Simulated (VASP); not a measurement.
# ZrB2 (P1) in VASP: relaxation of cell and atoms with PBE

Aim: the relaxation of cell and atoms of ZrB2 with PBE.

Program: VASP 6.6.1. These are calculated values, not measurements. Logs are shortened: lines on timing, memory, paths and dates and some standing lists are left out, and cuts for length are marked.

**1. The cell of the first run**

The typed cell holds 6 atoms: a = 4.801 Å, b = 3.194 Å, c = 4.801 Å, α = 72.83°, β = 97.71°, γ = 71.78°.

**2. Relaxation of cell and atoms, PBE**

Contents of INCAR:

```
SYSTEM = ZrB2
PREC = Accurate
ENCUT = 500
EDIFF = 1E-7
ISMEAR = -1
SIGMA = 0.1087
LREAL = .FALSE.
LASPH = .TRUE.
NELM = 120
ALGO = Normal
ISIF = 3
LWAVE = .FALSE.
LCHARG = .FALSE.
GGA = PE
IBRION = 2
NSW = 80
EDIFFG = -0.01
GGA_COMPAT = .FALSE.
NELMIN = 4
```

Contents of KPOINTS:

```
Automatic mesh
0
Gamma
  4 6 4
  0.5 0 0
```

Contents of POSCAR:

```
ZrB2
1.0
    1.6100735900      2.7177479200     -3.6158805900
   -1.6645699200      2.7253438300     -0.0185471500
    1.6506160800      2.6934188700      3.6151632800
Zr B
2 4
Direct
    0.0177190000      0.9564420000      0.0270900000
    0.5163760000      0.9606640000      0.5166950000
    0.4240670000      0.3609940000      0.8986910000
    0.9021610000      0.3563860000      0.4098590000
    0.1027690000      0.6216400000      0.5897850000
    0.6183800000      0.6318100000      0.0868490000
```

Potentials or basis: VASP PAW PBE potentials, release 64 (Zr_sv, B).

Run with:

```
$ cat potpaw_PBE.64/Zr_sv/POTCAR potpaw_PBE.64/B/POTCAR > POTCAR
$ mpirun -np 1 vasp_std > vasp.out
```

OUTCAR:

```text
SYSTEM = ZrB2
   PREC = Accurate
   ENCUT = 500
   EDIFF = 1E-7
   ISMEAR = -1
   LREAL = .FALSE.
   LASPH = .TRUE.
   NELM = 120
   ISIF = 3
   GGA = PE
   IBRION = 2
   NSW = 80
   EDIFFG = -0.01
   NELMIN = 4

 ion  position               nearest neighbor table
   1  0.018  0.956  0.027-   6 2.46   4 2.49   5 2.52   6 2.52   3 2.55   4 2.56   3 2.63   5 2.65
                             6 2.68   5 2.69   3 2.70   4 2.76   2 3.13   2 3.19   2 3.27   2 3.32
   2  0.516  0.961  0.517-   3 2.43   4 2.45   3 2.54   6 2.54   5 2.55   5 2.56   4 2.57   5 2.61
                             6 2.61   6 2.72   4 2.73   3 2.77   1 3.13   1 3.19   1 3.27   1 3.32
   3  0.424  0.361  0.899-   5 1.77   6 1.78   6 2.07   2 2.43   2 2.54   1 2.55   1 2.63   1 2.70
                             2 2.77
   4  0.902  0.356  0.410-   6 1.71   5 1.76   5 2.08   2 2.45   1 2.49   1 2.56   2 2.57   2 2.73
                             1 2.76
   5  0.103  0.622  0.590-   4 1.76   3 1.77   4 2.08   1 2.52   2 2.55   2 2.56   2 2.61   1 2.65
                             1 2.69
   6  0.618  0.632  0.087-   4 1.71   3 1.78   3 2.07   1 2.46   1 2.52   2 2.54   2 2.61   1 2.68
                             2 2.72

  LATTYP: Found a triclinic cell.
 ALAT       =     3.1935303360
 B/A-ratio  =     2.0365409124
 C/A-ratio  =     2.0635621788
 COS(alpha) =     0.0040894382
 COS(beta)  =     0.5263645123
 COS(gamma) =     0.7089337776

  Lattice vectors:

 A1 = (   1.6645699200,  -2.7253438300,   0.0185471500)
 A2 = (   0.0139538400,  -5.4187627000,  -3.5966161300)
 A3 = (   6.5898295100,  -0.0395208700,   0.0363769900)

Analysis of symmetry for initial positions (statically):
=====================================================================
 Subroutine PRICEL returns:
 Original cell was already a primitive cell.

 Routine SETGRP: Setting up the symmetry group for a
 triclinic supercell.

 Subroutine GETGRP returns: Found  1 space group operations
 (whereof  1 operations were pure point group operations)
 out of a pool of  2 trial point group operations.

The static configuration has the point symmetry C_1 .

Analysis of symmetry for dynamics (positions and initial velocities):
=====================================================================
 Subroutine PRICEL returns:
 Original cell was already a primitive cell.

 Routine SETGRP: Setting up the symmetry group for a
 triclinic supercell.

 Subroutine GETGRP returns: Found  1 space group operations
 (whereof  1 operations were pure point group operations)
 out of a pool of  2 trial point group operations.

The dynamic configuration has the point symmetry C_1 .

 Subroutine INISYM returns: Found  1 space group operations
 (whereof  1 operations are pure point group operations),
 and found     1 'primitive' translations

----------------------------------------------------------------------------------------

                                     Primitive cell

  volume of cell :      64.6926

  direct lattice vectors                    reciprocal lattice vectors
     1.610073590  2.717747920 -3.615880590     0.153070437  0.092546623 -0.138839468
    -1.664569920  2.725343830 -0.018547150    -0.302417836  0.182232855  0.002308702
     1.650616080  2.693418870  3.615163280     0.151549292  0.093499909  0.137757507

  length of vectors
     4.801362636  3.193530336  4.800879523     0.226432847  0.353087370  0.225136740

  position of ions in fractional coordinates (direct lattice)
     0.017719000  0.956442000  0.027090000
     0.516376000  0.960664000  0.516695000
     0.424067000  0.360994000  0.898691000
     0.902161000  0.356386000  0.409859000
     0.102769000  0.621640000  0.589785000
     0.618380000  0.631810000  0.086849000

  ion indices of the primitive-cell ions
   primitive index   ion index
                 1           1
                 2           2
                 3           3
                 4           4
                 5           5
                 6           6

----------------------------------------------------------------------------------------

 KPOINTS: Automatic mesh

Automatic generation of k-mesh.
 Grid dimensions read from file:
 generate k-points for:    4    6    4

 Generating k-lattice:

  Cartesian coordinates                     Fractional coordinates (reciprocal lattice)
     0.038267609  0.023136656 -0.034709867     0.250000000 -0.000000000 -0.000000000
    -0.050402973  0.030372142  0.000384784     0.000000000  0.166666667  0.000000000
     0.037887323  0.023374977  0.034439377     0.000000000  0.000000000  0.250000000

  Length of vectors
     0.056608212  0.058847895  0.056284185

  Shift w.r.t. Gamma in fractional coordinates (k-lattice)
     0.500000000  0.000000000  0.000000000

 Subroutine IBZKPT returns following result:
 ===========================================

 Found     48 irreducible k-points:

 Following reciprocal coordinates:
            Coordinates               Weight
  0.125000 -0.000000  0.000000      2.000000
  0.375000 -0.000000  0.000000      2.000000
  0.125000  0.166667 -0.000000      2.000000
  0.375000  0.166667  0.000000      2.000000
 -0.375000  0.166667  0.000000      2.000000
 -0.125000  0.166667  0.000000      2.000000
[... 16 lines left out ...]
 -0.375000  0.333333  0.250000      2.000000
 -0.125000  0.333333  0.250000      2.000000
 [... further k-points ...]
   k-points           NKPTS =     48   k-points in BZ     NKDIM =     48   number of bands    NBANDS=     22
   number of dos      NEDOS =    301   number of ions     NIONS =      6
   total plane-waves  NPLWV =  31104
   dimension x,y,z NGX =    36 NGY =   24 NGZ =   36
   dimension x,y,z NGXF=    72 NGYF=   48 NGZF=   72
   ions per type =               2   4
   NGX,Y,Z   is equivalent  to a cutoff of  12.46, 12.49, 12.47 a.u.
   NGXF,Y,Z  is equivalent  to a cutoff of  24.93, 24.99, 24.93 a.u.
 SYSTEM =  ZrB2
   PREC   = accura    normal or accurate (medium, high low for compatibility)
   ISTART =      0    job   : 0-new  1-cont  2-samecut
   ICHARG =      2    charge: 1-file 2-atom 10-const
   ISPIN  =      1    spin polarized calculation?
   LNONCOLLINEAR =      F non collinear calculations
   LSORBIT =      F    spin-orbit coupling
   LASPH  =      T    aspherical Exc in radial PAW
   ENCUT  =  500.0 eV  36.75 Ry    6.06 a.u.   8.75  5.82  8.75*2*pi/ulx,y,z
   NELM   =    120;   NELMIN=  4; NELMDL= -5     # of ELM steps
   EDIFF  = 0.1E-06   stopping-criterion for ELM
   LREAL  =      F    real-space projection
   EDIFFG = -.1E-01   stopping-criterion for IOM
   NSW    =     80    number of steps for IOM
   IBRION =      2    ionic relax: 0-MD 1-quasi-New 2-CG
   NFREE  =      1    steps in history (QN), initial steepest desc. (CG)
   ISIF   =      3    stress and relaxation
   ISYM   =      2    0-nonsym 1-usesym 2-fastsym
   POTIM  = 0.5000    time-step for ionic-motion
   TEBEG  =    0.0;   TEEND  =   0.0 temperature during run
   PSTRESS=    0.0 pullay stress
   NELECT =      36.0000    total number of electrons
   NUPDOWN=      -1.0000    fix difference up-down
   EMIN   =  10.00;   EMAX   =-10.00  energy-range for DOS
   EFERMI =   0.00;   METHOD = LEGACY
   ISMEAR =    -1;   SIGMA  =   0.11  broadening in eV -4-tet -1-fermi 0-gaus
   EFERMI_NEDOS =   21; number of points for ismear=-14 and -15
   IALGO  =     38    algorithm
   IMIX   =      4    mixing-type and parameters
     AMIX     =   0.40;   BMIX     =  1.00
     AMIX_MAG =   1.60;   BMIX_MAG =  1.00
  volume/ion in A,a.u.               =      10.78        72.76
  Fermi-wavevector in a.u.,A,eV,Ry     =   1.346555  2.544621 24.670239  1.813211
  Thomas-Fermi vector in A             =   2.474378
   LORBIT       =      0    0 simple, 1 ext, 2 COOP (PROOUT), +10 PAW based schemes
   GGA     = PE    functional components
   LHFCALC =     F    Hartree Fock is set to
   AEXX    =    0.0000 exact exchange contribution
   IVDW    =     0    specifies the selected vdW correction
   LEPSILON=     F    determine dielectric tensor
   LRPA    =     F    only Hartree local field effects (RPA)
 conjugate gradient relaxation of ions
 non-spin polarized calculation
  energy-cutoff  :      500.00
  volume of cell :       64.69
 maximum number of plane-waves:      1663
   NGX = 17   NGY = 11   NGZ = 17

--------------------------------------- Ionic step        1  -------------------------------------------

 number of electron      36.0000000 magnetization

 Free energy of the ion-electron system (eV)
  ---------------------------------------------------
  ext. energy  EPLUGINS =         0.00000000
  ---------------------------------------------------
  free energy    TOTEN  =       -49.19893733 eV

  energy without entropy =      -49.17687483  energy(sigma->0) =      -49.18790608

 E-fermi :   9.8595     XC(G=0): -12.1897

 val. band max:        9.6924096891   @ k =   0.3750   0.3333   0.0000
 cond. band min:       9.9460703922   @ k =   0.1250   0.1667   0.5000
 fundamental gap:      0.2536607031
 Fermi energy:         9.8595398365

 k-point     1 :       0.1250   -0.0000    0.0000
  band No.  band energies     occupation
      1     -38.8334      2.00000
      2     -38.7284      2.00000
      3     -17.2154      2.00000
      4     -17.0994      2.00000
      5     -17.0138      2.00000
      6     -16.6467      2.00000
[... 574 lines left out ...]
      6     -16.9788      2.00000
[... 14 lines left out ...]
     21      13.1266      0.00000
     22      13.7011      0.00000

 [... further k-points ...]

------------------------ aborting loop because EDIFF is reached ----------------------------------------

  FORCE on cell =-STRESS in cart. coord.  units (eV):
  Direction    XX          YY          ZZ          XY          YZ          ZX
  --------------------------------------------------------------------------------------
  -------------------------------------------------------------------------------------
  Total       -5.1790018      1.8565788     -3.5671399     -0.3351070      0.4854964     -0.4691900
  in kB     -128.2632720     45.9800725    -88.3438656     -8.2992670     12.0238140    -11.6199704
  external PRESSURE =     -56.8756884 kB  Pullay stress =       0.0000000 kB
[... 101 lines left out ...]
  FREE ENERGIE OF THE ION-ELECTRON SYSTEM (eV)
  ---------------------------------------------------
  free  energy   TOTEN  =       -49.8751697808 eV

  energy  without entropy=      -49.8543695456  energy(sigma->0) =      -49.86476966

[... ionic steps 4 to 9 ...]

--------------------------------------- Ionic step       10  -------------------------------------------

 number of electron      36.0000000 magnetization

------------------------ aborting loop because EDIFF is reached ----------------------------------------

  FORCE on cell =-STRESS in cart. coord.  units (eV):
  Direction    XX          YY          ZZ          XY          YZ          ZX
  --------------------------------------------------------------------------------------
  -------------------------------------------------------------------------------------
  Total        0.1173505      0.0142138      0.0245105      0.0264045     -0.0132943      0.0104751
  in kB        3.0470443      0.3690649      0.6364228      0.6856020     -0.3451907      0.2719902
  external PRESSURE =       1.3508440 kB  Pullay stress =       0.0000000 kB
[... 65 lines left out ...]
  energy  without entropy=      -49.9406046968  energy(sigma->0) =      -49.95211842

--------------------------------------- Ionic step       12  -------------------------------------------

 number of electron      36.0000000 magnetization

 Free energy of the ion-electron system (eV)
  ---------------------------------------------------
  ext. energy  EPLUGINS =         0.00000000
  ---------------------------------------------------
  free energy    TOTEN  =       -49.96368819 eV

  energy without entropy =      -49.94068603  energy(sigma->0) =      -49.95218711

 E-fermi :  10.4456     XC(G=0): -12.4242

 val. band max:       10.3547247806   @ k =  -0.3750  -0.1667   0.2500
 cond. band min:      10.4784454725   @ k =   0.3750   0.3333   0.0000
 fundamental gap:      0.1237206919
 Fermi energy:        10.4455558620

 k-point     1 :       0.1250   -0.0000    0.0000
  band No.  band energies     occupation
      1     -38.1585      2.00000
      2     -38.0359      2.00000
      3     -16.6334      2.00000
      4     -16.4639      2.00000
      5     -16.3591      2.00000
      6     -15.9682      2.00000
[... 574 lines left out ...]
      6     -16.3319      2.00000
[... 14 lines left out ...]
     21      13.5343      0.00000
     22      14.6944      0.00000

 [... further k-points ...]

------------------------ aborting loop because EDIFF is reached ----------------------------------------

  FORCE on cell =-STRESS in cart. coord.  units (eV):
  Direction    XX          YY          ZZ          XY          YZ          ZX
  --------------------------------------------------------------------------------------
  -------------------------------------------------------------------------------------
  Total       -0.0168307     -0.0107237      0.0019213     -0.0045109     -0.0022540      0.0020195
  in kB       -0.4367370     -0.2782691      0.0498566     -0.1170524     -0.0584891      0.0524044
  external PRESSURE =      -0.2217165 kB  Pullay stress =       0.0000000 kB
[... 21 lines left out ...]
  FREE ENERGIE OF THE ION-ELECTRON SYSTEM (eV)
  ---------------------------------------------------
  free  energy   TOTEN  =       -49.9636881873 eV

  energy  without entropy=      -49.9406860307  energy(sigma->0) =      -49.95218711

 reached required accuracy - stopping structural energy minimisation
```

Run time: 6.4 min. Hardware: 1 thread of Intel Xeon (Emerald Rapids), shared host; peak memory 0.22 GiB.

Results:

| Item | Value |
| --- | --- |
| Free energy | -49.9637 eV |
| Relaxed volume | 10.29 Å³/atom |
| Relaxed cell | a = 4.753 Å, b = 3.177 Å, c = 4.752 Å, α = 70.50°, β = 96.30°, γ = 70.50° |
| Space group after relaxing (to 0.1 Å) | P6/mmm (No. 191) |
| Energy gained by relaxing | 127.5 meV/atom |
| Ionic steps | 12 |
| Pressure after relaxing | 0.0 GPa |
| Largest force after relaxing | 0.005 eV/Å |
| Band gap on the k mesh | zero (bands 18 and 19 overlap by 0.64 eV) |

Forces on the atoms (eV/Å):
```
Zr  -0.001  0.000  0.005
Zr  -0.002 -0.001 -0.003
B    0.000 -0.001  0.002
B   -0.001 -0.002  0.001
B    0.000  0.001 -0.003
B    0.003  0.002 -0.001
```

The path:
```
step  energy change (eV)  largest force (eV/Å)  pressure (GPa)  volume (Å³)
   1              0.0000                2.2604           -5.69        64.69
   2             -0.6714                0.9077            2.85        61.12
   3             -0.6762                0.7611            4.11        60.78
   4             -0.7379                0.5344           -2.44        62.41
   5             -0.7539                0.3157           -0.64        61.89
   6             -0.7628                0.1100            0.61        61.58
   7             -0.7629                0.1258            0.49        61.61
   8             -0.7644                0.0488           -0.31        61.82
   9             -0.7644                0.0496           -0.26        61.81
  10             -0.7647                0.0162            0.14        61.70
  11             -0.7647                0.0171            0.11        61.71
  12             -0.7648                0.0047           -0.02        61.74
```

Final structure:
```yaml
crystal:
  lattice:
    - [1.58428, 2.74721, -3.54020]
    - [-1.58865, 2.75102, -0.00013]
    - [1.58389, 2.74607, 3.53942]
  atoms:
    - { symbol: Zr, position: [0.01362, 0.98131, 0.00480] }
    - { symbol: Zr, position: [0.51357, 0.98131, 0.50487] }
    - { symbol: B, position: [0.43016, 0.31479, 0.92163] }
    - { symbol: B, position: [0.93015, 0.31478, 0.42164] }
    - { symbol: B, position: [0.09698, 0.64787, 0.58802] }
    - { symbol: B, position: [0.59699, 0.64789, 0.08800] }
```

Caveat: the k points lie up to 0.38 Å⁻¹ apart in the final cell, too coarse for converged energies and pressures of a metal.

The gap in the log of VASP goes by the Fermi energy; the results here count the filled bands.